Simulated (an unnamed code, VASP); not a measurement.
Nb4P3: VASP beside the unnamed code

Contents of INCAR:

```
SYSTEM = Nb4P3
ALGO     = Normal         ! electronic algorithm
EDIFF    = 1E-6           ! SCF threshold, eV
ENCUT    = 520            ! plane-wave cutoff, eV
GGA      = PE             ! functional
ISIF     = 2              ! what is computed and relaxed
ISMEAR   = 0              ! smearing method
ISPIN    = 2              ! spin polarisation
LASPH    = .True.         ! aspherical terms in the spheres
LCHARG   = .False.        ! write CHGCAR
LMAXMIX  = 4              ! l up to which the mixer works
LORBIT   = 11             ! projections on sites
LREAL    = .False.        ! projectors in reciprocal space
LWAVE    = .False.        ! write WAVECAR
MAGMOM   = 1 1 1 1 0 0 0  ! initial moments
NBANDS   = 46             ! bands
NELM     = 150            ! most SCF steps
PREC     = Accurate       ! precision mode
SIGMA    = 0.1            ! smearing width, eV
```

Contents of KPOINTS:

```
k-points
0
Gamma
  6 6 2
  0 0 0
```

The input POSCAR:

```
Nb4P3
1.0
    3.5249656364      0.0000000000      0.0000000000
    0.0000000000      3.5249656364      0.0000000000
    0.0000000000      0.0000000000      9.7675786387
Nb P
4 3
Direct
    0.0000000000      0.0000000000      0.0000000000
    0.5000000000      0.5000000000      0.7576343155
    0.0000000000      0.0000000000      0.5000000000
    0.5000000000      0.5000000000      0.2423656845
    0.0000000000      0.0000000000      0.7563742513
    0.5000000000      0.5000000000      0.5000000000
    0.0000000000      0.0000000000      0.2436257487
```

Input for the unnamed code:

```yaml
crystal:
  lattice:
    - [3.5249656364, 0.0, 0.0]
    - [0.0, 3.5249656364, 0.0]
    - [0.0, 0.0, 9.7675786387]
  atoms:
    - { symbol: Nb, position: [0.0, 0.0, 0.0], spin: 1.0 }
    - { symbol: Nb, position: [0.5, 0.5, 0.7576343155], spin: 1.0 }
    - { symbol: Nb, position: [0.0, 0.0, 0.5], spin: 1.0 }
    - { symbol: Nb, position: [0.5, 0.5, 0.2423656845], spin: 1.0 }
    - { symbol: P, position: [0.0, 0.0, 0.7563742513] }
    - { symbol: P, position: [0.5, 0.5, 0.5] }
    - { symbol: P, position: [0.0, 0.0, 0.2436257487] }
basis:
  ecutwfc: 420
kpoints:
  mp_grid: { grid: [6, 6, 2] }
hamiltonian:
  xc: pbe
scf:
  occupations: { method: gaussian, width: 0.1 }
  lower_state_search: "off"
output:
  forces: true
  stress: true
  eigenvalues: true
  populations: true
magnetization:
  spin_polarized: true
```

Change from the starting cell: ordered vacancies on the anion sites of rock salt (P4/mmm, No. 123).

Alike in both runs: task single point; functional PBE; k mesh 6 × 6 × 2; occupations gaussian, width 0.1 eV; collinear spin.

|  | VASP | unnamed code |
| --- | --- | --- |
| version | VASP 6.6.1 | unnamed code |
| potentials or method | VASP PAW PBE potentials, release 64 (Nb_sv, P) | scalar-relativistic, plane waves, PAW |
| plane-wave cutoff (eV) | 520 | 420 |
| valence electrons in the cell | 67 | 67 |

```tsv
	VASP	unnamed code	unnamed code less VASP
gap on the k mesh at the Fermi level (eV)	none	none	-
pressure (GPa)	-0.3	0.0	+0.34
traceless stress, the component that is largest in VASP (GPa)	0.10	0.09	-0.014
rms of the force components (eV/Å)	0.015	0.016	+0.0012
net moment per atom (μB)	0.00	0.00	0.000
```

Atom by atom the forces differ by 0.002 eV/Å (rms over components). A gap of «none» marks a metal or a gap that the smearing closes. The unnamed code's warnings: seeded moment not kept.

Time and hardware:

- unnamed code: 22 s of wall time on 1 thread of an Intel Xeon at 2.7 GHz, started by `dft run input.yaml --threads 1 --pin off --max-ram 2560MiB --backend cpu --events-out ev --progress --plain --runs-dir out`.

Each time is that of a single run on a shared host, so it is rough. A run may also have computed things that aren't shown. The unnamed code was a development build. These times show the scale of the cost.
